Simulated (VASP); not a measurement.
# K4Bi4O7 (a cell with a defect) in VASP: single point with PBE

Aim: the single point of K4Bi4O7 (a cell with a defect) with PBE.

All numbers are computed with VASP 6.6.1; they aren't measurements. Logs are shortened: lines on timing, memory, paths and dates and some standing lists are left out, and cuts for length are marked.

## Step 1: The cell of the first run

The cell holds a defect, 15 atoms: a = 5.562 Å, b = 5.562 Å, c = 11.950 Å, α = 66.25°, β = 66.25°, γ = 90.52°.

## Step 2: Single point, PBE

Contents of INCAR:

```
SYSTEM = K4Bi4O7
ALGO = Normal ; EDIFF = 1E-6
ENCUT = 520 ; GGA = PE
GGA_COMPAT = .FALSE. ; ISIF = 2
ISMEAR = 0 ; LASPH = .TRUE.
LCHARG = .TRUE. ; LELF = .TRUE.
LREAL = .FALSE. ; LVHAR = .TRUE.
LWAVE = .FALSE. ; NBANDS = 82
NELM = 120 ; PREC = Accurate
SIGMA = 0.1
```

Contents of KPOINTS:

```
k-points
0
G
  3 3 2
  0 0 0
```

Contents of POSCAR:

```
K4Bi4O7
1.0
    3.9150170000      3.9510360000      0.0000000000
    3.9150170000     -3.9510360000      0.0000000000
    6.8372420000      0.0000000000     -9.8009500000
O Bi K
7 4 4
Direct
    0.5494799252      0.9006506055      0.3750365016
    0.1688163310      0.4637265774      0.3795047419
    0.4593185009      0.1005384240      0.1351696519
    0.8761608716      0.5338888700      0.1245104811
    0.4968688124      0.9129242470      0.8437345359
    0.0619524947      0.4544705584      0.8921671879
    0.9116526756      0.5458944289      0.6140755743
    0.1687168689      0.8453978710      0.3779510150
    0.8427186086      0.1483151660      0.1286716084
    0.0856849308      0.8411693151      0.8880770742
    0.8954112562      0.1544058591      0.6166568547
    0.6408737775      0.3854848111      0.3818137017
    0.3787245881      0.6179117279      0.1196268729
    0.5905102495      0.3827538534      0.8740258852
    0.3881139499      0.6024258418      0.6354661538
```

Potentials or basis: VASP PAW PBE potentials, release 64 (O, Bi_d, K_sv).

The run is started by

```
> cat potpaw_PBE.64/O/POTCAR potpaw_PBE.64/Bi_d/POTCAR potpaw_PBE.64/K_sv/POTCAR > POTCAR
> mpirun -np 1 vasp_std > vasp.out
```

OUTCAR:

```text
SYSTEM = K4Bi4O7
   EDIFF = 1E-6
   ENCUT = 520
   GGA = PE
   ISIF = 2
   ISMEAR = 0
   LASPH = .TRUE.
   LREAL = .FALSE.
   NELM = 120
   PREC = Accurate

 ion  position               nearest neighbor table
   1  0.549  0.901  0.375-   8 2.12   9 2.46  15 2.61  12 2.78  12 2.89
   2  0.169  0.464  0.380-   8 2.12  11 2.42  13 2.58  12 2.67
   3  0.459  0.101  0.135-   9 2.11   8 2.43  14 2.63  13 2.81  13 2.86
   4  0.876  0.534  0.125-   9 2.13  10 2.38  12 2.56  13 2.80  13 2.83
   5  0.497  0.913  0.844-  10 2.12  11 2.50  13 2.81  14 2.85
   6  0.062  0.454  0.892-  10 2.13   9 2.38  15 2.61  14 2.76
   7  0.912  0.546  0.614-  11 2.17   8 2.39  14 2.63  15 2.79  15 2.85
   8  0.169  0.845  0.378-   2 2.12   1 2.12   7 2.39   3 2.43  15 3.53   9 3.55  13 3.57  11 3.58
                            12 3.68  11 3.73  12 3.85   9 3.92
   9  0.843  0.148  0.129-   3 2.11   4 2.13   6 2.38   1 2.46   8 3.55  12 3.56  10 3.58  14 3.63
                            13 3.69  10 3.73  14 3.84   8 3.92
  10  0.086  0.841  0.888-   5 2.12   6 2.13   4 2.38  13 3.57   9 3.58  15 3.59  11 3.59  13 3.61
                             9 3.73  14 3.81  14 3.83
  11  0.895  0.154  0.617-   7 2.17   2 2.42   5 2.50  12 3.44   8 3.58  10 3.59  14 3.60   8 3.73
                            15 3.78  12 3.79  15 3.82
  12  0.641  0.385  0.382-   4 2.56   2 2.67   1 2.78   1 2.89  11 3.44  15 3.49   9 3.56   8 3.68
                            13 3.75  11 3.79   8 3.85
  13  0.379  0.618  0.120-   2 2.58   4 2.80   5 2.81   3 2.81   4 2.83   3 2.86  14 3.47  10 3.57
                             8 3.57  10 3.61   9 3.69  12 3.75
  14  0.591  0.383  0.874-   7 2.63   3 2.63   6 2.76   5 2.85  15 3.27  13 3.47  11 3.60   9 3.63
                            10 3.81  10 3.83   9 3.84
  15  0.388  0.602  0.635-   1 2.61   6 2.61   7 2.79   7 2.85  14 3.27  12 3.49   8 3.53  10 3.59
                            11 3.78  11 3.82

  LATTYP: Found a base centered monoclinic cell.
 ALAT       =     7.8300340000
 B/A-ratio  =     1.0092002155
 C/A-ratio  =     1.2581176975
 COS(beta)  =    -0.1007797669

  Lattice vectors:

 A1 = (   3.9150170000,   3.9510360000,   0.0000000000)
 A2 = (   3.9150170000,  -3.9510360000,   0.0000000000)
 A3 = (  -0.9927920000,   0.0000000000,  -9.8009500000)

Analysis of symmetry for initial positions (statically):
=====================================================================
 Subroutine PRICEL returns:
 Original cell was already a primitive cell.

 Routine SETGRP: Setting up the symmetry group for a
 base centered monoclinic supercell.

 Subroutine GETGRP returns: Found  1 space group operations
 (whereof  1 operations were pure point group operations)
 out of a pool of  4 trial point group operations.

The static configuration has the point symmetry C_1 .

Analysis of symmetry for dynamics (positions and initial velocities):
=====================================================================
 Subroutine PRICEL returns:
 Original cell was already a primitive cell.

 Routine SETGRP: Setting up the symmetry group for a
 base centered monoclinic supercell.

 Subroutine GETGRP returns: Found  1 space group operations
 (whereof  1 operations were pure point group operations)
 out of a pool of  4 trial point group operations.

The dynamic configuration has the point symmetry C_1 .

 Subroutine INISYM returns: Found  1 space group operations
 (whereof  1 operations are pure point group operations),
 and found     1 'primitive' translations

----------------------------------------------------------------------------------------

                                     Primitive cell

  volume of cell :     303.2095

  direct lattice vectors                    reciprocal lattice vectors
     3.915017000  3.951036000  0.000000000     0.127713366  0.126549087  0.089094138
     3.915017000 -3.951036000  0.000000000     0.127713366 -0.126549087  0.089094138
     6.837242000  0.000000000 -9.800950000     0.000000000  0.000000000 -0.102030926

  length of vectors
     5.562197730  5.562197730 11.950167324     0.200656774  0.200656774  0.102030926

  position of ions in fractional coordinates (direct lattice)
     0.549479925  0.900650605  0.375036502
     0.168816331  0.463726577  0.379504742
     0.459318501  0.100538424  0.135169652
     0.876160872  0.533888870  0.124510481
     0.496868812  0.912924247  0.843734536
     0.061952495  0.454470558  0.892167188
     0.911652676  0.545894429  0.614075574
     0.168716869  0.845397871  0.377951015
     0.842718609  0.148315166  0.128671608
     0.085684931  0.841169315  0.888077074
     0.895411256  0.154405859  0.616656855
     0.640873777  0.385484811  0.381813702
     0.378724588  0.617911728  0.119626873
     0.590510249  0.382753853  0.874025885
     0.388113950  0.602425842  0.635466154

  ion indices of the primitive-cell ions
   primitive index   ion index
                 1           1
                 2           2
                 3           3
                 4           4
                 5           5
                 6           6
                 7           7
                 8           8
                 9           9
                10          10
                11          11
                12          12
                13          13
                14          14
                15          15

----------------------------------------------------------------------------------------

 KPOINTS: k-points

Automatic generation of k-mesh.
 Grid dimensions read from file:
 generate k-points for:    3    3    2

 Generating k-lattice:

  Cartesian coordinates                     Fractional coordinates (reciprocal lattice)
     0.042571122  0.042183029  0.029698046     0.333333333  0.000000000  0.000000000
     0.042571122 -0.042183029  0.029698046     0.000000000  0.333333333  0.000000000
     0.000000000  0.000000000 -0.051015463     0.000000000  0.000000000  0.500000000

  Length of vectors
     0.066885591  0.066885591  0.051015463

  Shift w.r.t. Gamma in fractional coordinates (k-lattice)
     0.000000000  0.000000000  0.000000000

 Subroutine IBZKPT returns following result:
 ===========================================

 Found     10 irreducible k-points:

 Following reciprocal coordinates:
            Coordinates               Weight
  0.000000  0.000000  0.000000      1.000000
  0.333333  0.000000 -0.000000      2.000000
 -0.000000 -0.333333  0.000000      2.000000
  0.333333  0.333333 -0.000000      2.000000
 -0.333333  0.333333  0.000000      2.000000
  0.000000  0.000000  0.500000      1.000000
  0.333333  0.000000  0.500000      2.000000
 -0.000000 -0.333333  0.500000      2.000000
  0.333333  0.333333  0.500000      2.000000
 -0.333333  0.333333  0.500000      2.000000
   k-points           NKPTS =     10   k-points in BZ     NKDIM =     10   number of bands    NBANDS=     82
   number of dos      NEDOS =    301   number of ions     NIONS =     15
   total plane-waves  NPLWV = 158760
   dimension x,y,z NGX =    42 NGY =   42 NGZ =   90
   dimension x,y,z NGXF=    84 NGYF=   84 NGZF=  180
   ions per type =               7   4   4
   NGX,Y,Z   is equivalent  to a cutoff of  12.55, 12.55, 12.52 a.u.
   NGXF,Y,Z  is equivalent  to a cutoff of  25.11, 25.11, 25.04 a.u.
 SYSTEM =  K4Bi4O7
   PREC   = accura    normal or accurate (medium, high low for compatibility)
   ISTART =      0    job   : 0-new  1-cont  2-samecut
   ICHARG =      2    charge: 1-file 2-atom 10-const
   ISPIN  =      1    spin polarized calculation?
   LNONCOLLINEAR =      F non collinear calculations
   LSORBIT =      F    spin-orbit coupling
   LASPH  =      T    aspherical Exc in radial PAW
   ENCUT  =  520.0 eV  38.22 Ry    6.18 a.u.  10.34 10.34 22.22*2*pi/ulx,y,z
   NELM   =    120;   NELMIN=  2; NELMDL= -5     # of ELM steps
   EDIFF  = 0.1E-05   stopping-criterion for ELM
   LREAL  =      F    real-space projection
   EDIFFG = 0.1E-04   stopping-criterion for IOM
   NSW    =      0    number of steps for IOM
   IBRION =     -1    ionic relax: 0-MD 1-quasi-New 2-CG
   NFREE  =      0    steps in history (QN), initial steepest desc. (CG)
   ISIF   =      2    stress and relaxation
   ISYM   =      2    0-nonsym 1-usesym 2-fastsym
   POTIM  = 0.5000    time-step for ionic-motion
   TEBEG  =    0.0;   TEEND  =   0.0 temperature during run
   PSTRESS=    0.0 pullay stress
   NELECT =     138.0000    total number of electrons
   NUPDOWN=      -1.0000    fix difference up-down
   EMIN   =  10.00;   EMAX   =-10.00  energy-range for DOS
   EFERMI =   0.00;   METHOD = LEGACY
   ISMEAR =     0;   SIGMA  =   0.10  broadening in eV -4-tet -1-fermi 0-gaus
   EFERMI_NEDOS =   21; number of points for ismear=-14 and -15
   IALGO  =     38    algorithm
   IMIX   =      4    mixing-type and parameters
     AMIX     =   0.40;   BMIX     =  1.00
     AMIX_MAG =   1.60;   BMIX_MAG =  1.00
  volume/ion in A,a.u.               =      20.21       136.41
  Fermi-wavevector in a.u.,A,eV,Ry     =   1.259274  2.379683 21.575726  1.585771
  Thomas-Fermi vector in A             =   2.392842
   LORBIT       =      0    0 simple, 1 ext, 2 COOP (PROOUT), +10 PAW based schemes
   GGA     = PE    functional components
   LHFCALC =     F    Hartree Fock is set to
   AEXX    =    0.0000 exact exchange contribution
   IVDW    =     0    specifies the selected vdW correction
   LEPSILON=     F    determine dielectric tensor
   LRPA    =     F    only Hartree local field effects (RPA)
 non-spin polarized calculation
 Gauss-broadening in eV      SIGMA  =   0.10
  energy-cutoff  :      520.00
  volume of cell :      303.21
 maximum number of plane-waves:      8196
 NGX is ok and might be reduce to    42
   NGX = 21   NGY = 21   NGZ = 45

 number of electron     138.0000000 magnetization

 Free energy of the ion-electron system (eV)
  ---------------------------------------------------
  ext. energy  EPLUGINS =         0.00000000
  ---------------------------------------------------
  free energy    TOTEN  =       -72.54296565 eV

  energy without entropy =      -72.54283076  energy(sigma->0) =      -72.54289820

 E-fermi :   4.3542     XC(G=0):  -9.3137

 val. band max:        4.1526857851   @ k =   0.0000   0.0000   0.5000
 cond. band min:       4.5807483436   @ k =   0.3333   0.3333  -0.0000
 fundamental gap:      0.4280625585
 Fermi energy:         4.3541866696

 k-point     1 :       0.0000    0.0000    0.0000
  band No.  band energies     occupation
      1     -26.0184      2.00000
      2     -25.6948      2.00000
      3     -25.6440      2.00000
      4     -25.6040      2.00000
      5     -19.4869      2.00000
      6     -19.4469      2.00000
[... 73 lines left out ...]
     80       8.5512      0.00000
     81       8.8506      0.00000

 k-point     2 :       0.3333    0.0000   -0.0000
  band No.  band energies     occupation
      1     -26.0171      2.00000
      2     -25.6924      2.00000
      3     -25.6445      2.00000
      4     -25.6047      2.00000
      5     -19.4834      2.00000
      6     -19.4458      2.00000
[... 73 lines left out ...]
     80       8.6938      0.00000
     81       9.3109      0.00000
[... 586 lines left out ...]
     80       8.6410      0.00000
     81       9.3797      0.00000

 k-point    10 :      -0.3333    0.3333    0.5000
  band No.  band energies     occupation
      1     -26.0166      2.00000
      2     -25.6924      2.00000
      3     -25.6377      2.00000
      4     -25.6106      2.00000
      5     -19.4777      2.00000
      6     -19.4374      2.00000
[... 73 lines left out ...]
     80       8.7999      0.00000
     81       9.1313      0.00000
 [bands above 81 left out]

------------------------ aborting loop because EDIFF is reached ----------------------------------------

  FORCE on cell =-STRESS in cart. coord.  units (eV):
  Direction    XX          YY          ZZ          XY          YZ          ZX
  --------------------------------------------------------------------------------------
  -------------------------------------------------------------------------------------
  Total       -0.0457009      2.2061687      4.3352065      0.0909964      2.0448004     -6.9378517
  in kB       -0.2414866     11.6575288     22.9074933      0.4808306     10.8048491    -36.6600277
  external PRESSURE =      11.4411785 kB  Pullay stress =       0.0000000 kB

 VOLUME and BASIS-vectors are now :
 -----------------------------------------------------------------------------
  energy-cutoff  :      520.00
  volume of cell :      303.21
      direct lattice vectors                 reciprocal lattice vectors
     3.915017000  3.951036000  0.000000000     0.127713366  0.126549087  0.089094138
     3.915017000 -3.951036000  0.000000000     0.127713366 -0.126549087  0.089094138
     6.837242000  0.000000000 -9.800950000     0.000000000  0.000000000 -0.102030926

 POSITION                                       TOTAL-FORCE (eV/Angst)
 -----------------------------------------------------------------------------------
      8.24150     -1.38749     -3.67571         0.036207      0.030219      0.005050
      5.07118     -1.16520     -3.71951        -0.030008      0.031194     -0.007779
      3.11604      1.41755     -1.32479        -0.038757     -0.033579     -0.007672
      6.37168      1.35233     -1.22032         0.024988     -0.022797      0.001424
     11.28818     -1.64385     -8.26940         0.032191      0.032311      0.013193
      8.12177     -1.55085     -8.74409        -0.027424      0.027863     -0.002424
      9.90491      1.44512     -6.01852         0.027361     -0.022679      0.003157
      6.55442     -2.67359     -3.70428        -0.011096     -0.087835      0.001199
      4.75967      2.74361     -1.26110         0.016045      0.082582      0.000693
      9.70065     -2.98495     -8.70400         0.006997     -0.073662     -0.003598
      8.32628      2.92774     -6.04382        -0.035970      0.036138     -0.001521
      6.62876      1.00905     -3.74214         0.007716      0.001900     -0.014511
      4.71977     -0.94504     -1.17246        -0.009985     -0.002545      0.017463
      9.78627      0.82085     -8.56628        -0.001121     -0.004411     -0.003134
      8.22282     -0.84675     -6.22817         0.002855      0.005303     -0.001540
 -----------------------------------------------------------------------------------
    total drift:                               -0.000608     -0.001961     -0.000024

  FREE ENERGIE OF THE ION-ELECTRON SYSTEM (eV)
  ---------------------------------------------------
  free  energy   TOTEN  =       -72.5429656453 eV

  energy  without entropy=      -72.5428307597  energy(sigma->0) =      -72.54289820
```

Run time: 7.2 min. Hardware: 1 thread of Oxide Virtual Turin-like, shared host; peak memory 0.47 GiB.

What came out:

- Free energy: -72.5430 eV
- Pressure: 1.1 GPa
- Largest force: 0.089 eV/Å
- Band gap on the k mesh: 0.43 eV

Forces on the atoms (eV/Å):
```
O    0.036  0.030  0.005
O   -0.030  0.031 -0.008
O   -0.039 -0.034 -0.008
O    0.025 -0.023  0.001
O    0.032  0.032  0.013
O   -0.027  0.028 -0.002
O    0.027 -0.023  0.003
Bi  -0.011 -0.088  0.001
Bi   0.016  0.083  0.001
Bi   0.007 -0.074 -0.004
Bi  -0.036  0.036 -0.002
K    0.008  0.002 -0.015
K   -0.010 -0.003  0.017
K   -0.001 -0.004 -0.003
K    0.003  0.005 -0.002
```

Stress tensor (GPa, compression positive):
```
-0.02  0.05 -3.67
 0.05  1.17  1.08
-3.67  1.08  2.29
```

Caveat: spin-orbit coupling is left out, which moves the levels of the heavy elements.
